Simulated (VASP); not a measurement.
# CoO (Pm-3m) in VASP: relaxation of cell and atoms with PBE+U

Aim: the relaxation of cell and atoms of CoO with PBE+U.

Program: VASP 6.6.1. These are calculated values, not measurements. Logs are shortened: lines on timing, memory, paths and dates and some standing lists are left out, and cuts for length are marked.

## 1. The cell of the first run

It takes space group Pm-3m (No. 221, cubic). Conventional cell: a = 2.660 Å, b = 2.660 Å, c = 2.660 Å, α = 90.00°, β = 90.00°, γ = 90.00°. Co (site symmetry m-3m) has 8 O at 2.30 Å and 6 Co at 2.66 Å within 3.0 Å. Within 3.0 Å of O (site symmetry m-3m) lie 8 Co at 2.30 Å and 6 O at 2.66 Å.

## 2. Relaxation of cell and atoms, PBE+U, collinear spin, ferromagnetic start

Input file INCAR:

```
ALGO = Normal
EDIFF = 1E-7
EDIFFG = -0.01
ENCUT = 700
GGA = PE
GGA_COMPAT = False
IBRION = 2
ISIF = 3
ISMEAR = 0
ISPIN = 2
LASPH = True
LCHARG = False
LDAU = True
LDAUJ = 0 0
LDAUL = 2 -1
LDAUPRINT = 1
LDAUTYPE = 2
LDAUU = 3.32 0
LMAXMIX = 4
LORBIT = 11
LREAL = False
LWAVE = False
MAGMOM = 2.88 0.32
NELM = 200
NELMIN = 4
NSW = 100
PREC = Accurate
SIGMA = 0.02
```

Input file KPOINTS:

```
k-points
0
Gamma
  10 10 10
```

Input file POSCAR:

```
CoO
1.0
    2.6602456836      0.0000000000      0.0000000000
    0.0000000000      2.6602456836      0.0000000000
    0.0000000000      0.0000000000      2.6602456836
Co O
1 1
Direct
    0.0000000000      0.0000000000      0.0000000000
    0.5000000000      0.5000000000      0.5000000000
```

Potentials or basis: VASP PAW PBE potentials, release 64 (Co_sv, O).

Command:

```sh
$ cat potpaw_PBE.64/Co_sv/POTCAR potpaw_PBE.64/O/POTCAR > POTCAR
$ mpirun -np 1 vasp_std > vasp.out
```

OUTCAR:

```text
EDIFF = 1E-7
   EDIFFG = -0.01
   ENCUT = 700
   GGA = PE
   IBRION = 2
   ISIF = 3
   ISMEAR = 0
   ISPIN = 2
   LASPH = True
   LORBIT = 11
   LREAL = False
   NELM = 200
   NELMIN = 4
   NSW = 100
   PREC = Accurate

 ion  position               nearest neighbor table
   1  0.000  0.000  0.000-
   2  0.500  0.500  0.500-

  LATTYP: Found a simple cubic cell.
 ALAT       =     2.6602456836

  Lattice vectors:

 A1 = (   2.6602456836,   0.0000000000,   0.0000000000)
 A2 = (   0.0000000000,   2.6602456836,   0.0000000000)
 A3 = (   0.0000000000,   0.0000000000,   2.6602456836)

Analysis of symmetry for initial positions (statically):
=====================================================================
 Subroutine PRICEL returns:
 Original cell was already a primitive cell.

 Routine SETGRP: Setting up the symmetry group for a
 simple cubic supercell.

 Subroutine GETGRP returns: Found 48 space group operations
 (whereof 48 operations were pure point group operations)
 out of a pool of 48 trial point group operations.

The static configuration has the point symmetry O_h .

Analysis of symmetry for dynamics (positions and initial velocities):
=====================================================================
 Subroutine PRICEL returns:
 Original cell was already a primitive cell.

 Routine SETGRP: Setting up the symmetry group for a
 simple cubic supercell.

 Subroutine GETGRP returns: Found 48 space group operations
 (whereof 48 operations were pure point group operations)
 out of a pool of 48 trial point group operations.

The dynamic configuration has the point symmetry O_h .

Analysis of structural, dynamic, and magnetic symmetry:
=====================================================================
 Subroutine PRICEL returns:
 Original cell was already a primitive cell.

 Routine SETGRP: Setting up the symmetry group for a
 simple cubic supercell.

[... 159 lines left out ...]

------------------------ aborting loop because EDIFF is reached ----------------------------------------

  FORCE on cell =-STRESS in cart. coord.  units (eV):
  Direction    XX          YY          ZZ          XY          YZ          ZX
  --------------------------------------------------------------------------------------
  -------------------------------------------------------------------------------------
  Total       -0.2949612     -0.2949612     -0.2949612     -0.0000000     -0.0000000      0.0000000
  in kB      -25.1021073    -25.1021073    -25.1021073     -0.0000000     -0.0000000      0.0000000
  external PRESSURE =     -25.1021073 kB  Pullay stress =       0.0000000 kB
[... 53 lines left out ...]
  FREE ENERGIE OF THE ION-ELECTRON SYSTEM (eV)
  ---------------------------------------------------
  free  energy   TOTEN  =       -10.9779256748 eV

  energy  without entropy=      -10.9779256748  energy(sigma->0) =      -10.97792567

atom =   1  type =  1  l = 2

 onsite density matrix

spin component  1

  0.9446 -0.0000 -0.0000 -0.0000  0.0000
 -0.0000  0.9446 -0.0000 -0.0000  0.0000
 -0.0000 -0.0000  0.9123 -0.0000  0.0000
 -0.0000 -0.0000 -0.0000  0.9446 -0.0000
  0.0000  0.0000  0.0000 -0.0000  0.9123

spin component  2

  0.0830  0.0000 -0.0000  0.0000 -0.0000
  0.0000  0.0830 -0.0000  0.0000  0.0000
 -0.0000 -0.0000  0.8944 -0.0000 -0.0000
  0.0000  0.0000 -0.0000  0.0830 -0.0000
 -0.0000  0.0000 -0.0000 -0.0000  0.8944

 occupancies and eigenvectors

  o =  0.0830  v =  0.0000  0.0000  0.0000  0.0000  0.0000 -0.1492 -0.0385 -0.0000  0.9881 -0.0000      0.0000  0.0000  0.0000  0.0000  0.0000  0.0000  0.0000  0.0000  0.0000  0.0000
  o =  0.0830  v =  0.0000  0.0000  0.0000  0.0000  0.0000 -0.9885  0.0291 -0.0000 -0.1482  0.0000      0.0000  0.0000  0.0000  0.0000  0.0000  0.0000  0.0000  0.0000  0.0000  0.0000
  o =  0.0830  v =  0.0000  0.0000  0.0000  0.0000  0.0000  0.0230  0.9988  0.0000  0.0424 -0.0000      0.0000  0.0000  0.0000  0.0000  0.0000  0.0000  0.0000  0.0000  0.0000  0.0000
  o =  0.8944  v =  0.0000  0.0000  0.0000  0.0000  0.0000  0.0000  0.0000 -0.9997  0.0000 -0.0257      0.0000  0.0000  0.0000  0.0000  0.0000  0.0000  0.0000  0.0000  0.0000  0.0000
  o =  0.8944  v =  0.0000  0.0000  0.0000  0.0000  0.0000  0.0000  0.0000 -0.0257  0.0000  0.9997      0.0000  0.0000  0.0000  0.0000  0.0000  0.0000  0.0000  0.0000  0.0000  0.0000
  o =  0.9123  v =  0.0000 -0.0000 -0.9994  0.0000  0.0360  0.0000  0.0000  0.0000  0.0000  0.0000      0.0000  0.0000  0.0000  0.0000  0.0000  0.0000  0.0000  0.0000  0.0000  0.0000
  o =  0.9123  v =  0.0000 -0.0000  0.0360  0.0000  0.9994  0.0000  0.0000  0.0000  0.0000  0.0000      0.0000  0.0000  0.0000  0.0000  0.0000  0.0000  0.0000  0.0000  0.0000  0.0000
  o =  0.9446  v =  0.0000 -0.9998  0.0000  0.0188 -0.0000  0.0000  0.0000  0.0000  0.0000  0.0000      0.0000  0.0000  0.0000  0.0000  0.0000  0.0000  0.0000  0.0000  0.0000  0.0000
  o =  0.9446  v =  1.0000  0.0000  0.0000  0.0000  0.0000  0.0000  0.0000  0.0000  0.0000  0.0000      0.0000  0.0000  0.0000  0.0000  0.0000  0.0000  0.0000  0.0000  0.0000  0.0000
  o =  0.9446  v =  0.0000 -0.0188 -0.0000 -0.9998  0.0000  0.0000  0.0000  0.0000  0.0000  0.0000      0.0000  0.0000  0.0000  0.0000  0.0000  0.0000  0.0000  0.0000  0.0000  0.0000

--------------------------------------- Ionic step        3  -------------------------------------------

 number of electron      22.9999953 magnetization       3.0000004

 Free energy of the ion-electron system (eV)
  ---------------------------------------------------
  ext. energy  EPLUGINS =         0.00000000
  ---------------------------------------------------
  free energy    TOTEN  =       -10.97859251 eV

  energy without entropy =      -10.97859251  energy(sigma->0) =      -10.97859251

 E-fermi :   8.7461     XC(G=0): -13.0154

 val. band max:        8.6569584205   @ k =   0.5000   0.0000   0.0000
 cond. band min:       9.6895243724   @ k =   0.0000   0.0000   0.0000
 fundamental gap:      1.0325659519
 Fermi energy:         8.7461312301

 spin component 1

 k-point     1 :       0.0000    0.0000    0.0000
  band No.  band energies     occupation
      1     -88.0693      1.00000
      2     -51.2875      1.00000
      3     -51.2875      1.00000
      4     -51.2875      1.00000
      5     -10.4045      1.00000
      6       4.0211      1.00000
[... 984 lines left out ...]
  FREE ENERGIE OF THE ION-ELECTRON SYSTEM (eV)
  ---------------------------------------------------
  free  energy   TOTEN  =       -10.9785925077 eV

  energy  without entropy=      -10.9785925077  energy(sigma->0) =      -10.97859251

 reached required accuracy - stopping structural energy minimisation

 total charge

# of ion       s       p       d       tot
------------------------------------------
    1        2.142   6.059   6.671  14.872
    2        1.564   3.397   0.000   4.961
--------------------------------------------------
tot          3.706   9.456   6.671  19.833

 magnetization (x)

# of ion       s       p       d       tot
------------------------------------------
    1        0.008   0.009   2.616   2.633
    2        0.021   0.246   0.000   0.267
--------------------------------------------------
tot          0.030   0.255   2.616   2.901
```

CONTCAR:

```text
CoO
   1.00000000000000
     2.6482070863272571   -0.0000000000000000    0.0000000000000000
    -0.0000000000000000    2.6482070863272571    0.0000000000000000
    -0.0000000000000000   -0.0000000000000000    2.6482070863272571
  Co              O
     1     1
Direct
     0.0000000000000000    0.0000000000000000    0.0000000000000000
     0.5000000000000000    0.5000000000000000    0.5000000000000000

  0.00000000E+00  0.00000000E+00  0.00000000E+00
  0.00000000E+00  0.00000000E+00  0.00000000E+00
```

Wall time 2.5 min (1 thread of Intel Xeon Platinum 8259CL at 2.50GHz (Skylake/Cascade Lake), shared host); peak memory 0.18 GiB.

What came out:

| Quantity | Value |
| --- | --- |
| Free energy | -10.9786 eV |
| Relaxed volume | 9.29 Å³/atom |
| Relaxed cell | a = 2.648 Å, b = 2.648 Å, c = 2.648 Å, α = 90.00°, β = 90.00°, γ = 90.00° |
| Space group after relaxing (to 0.1 Å) | Pm-3m (No. 221) |
| Energy gained by relaxing | 1.0 meV/atom |
| Ionic steps | 3 |
| Pressure after relaxing | 0.0 GPa |
| Band gap on the k mesh | 1.03 eV (least direct gap 1.79 eV) |
| Net moment | 3.00 μB per cell |
| Site moments | Co +2.63; O +0.27 μB |
| Valence electrons inside the program's atomic spheres | Co 14.87; O 4.96 |

Step by step:
```csv
step,energy change (eV),largest force (eV/Å),pressure (GPa),volume (Å³)
1,0.0000,0.0000,-2.51,18.83
2,-0.0013,0.0000,1.50,18.43
3,-0.0020,0.0000,-0.01,18.57
```

Final structure:
```
Co O
1.0
     2.64821    0.00000    0.00000
     0.00000    2.64821    0.00000
     0.00000    0.00000    2.64821
Co O
1 1
Direct
  0.00000 0.00000 0.00000
  0.50000 0.50000 0.50000
```

Eigenvalues of the final occupation matrices:
```
    site  spin  trace               eigenvalues
site 1 d     1   4.66  0.91 0.91 0.94 0.94 0.94
site 1 d     2   2.04  0.08 0.08 0.08 0.89 0.89
```

Caveat: a cell with one magnetic atom can't hold antiferromagnetic order, which such compounds often take.
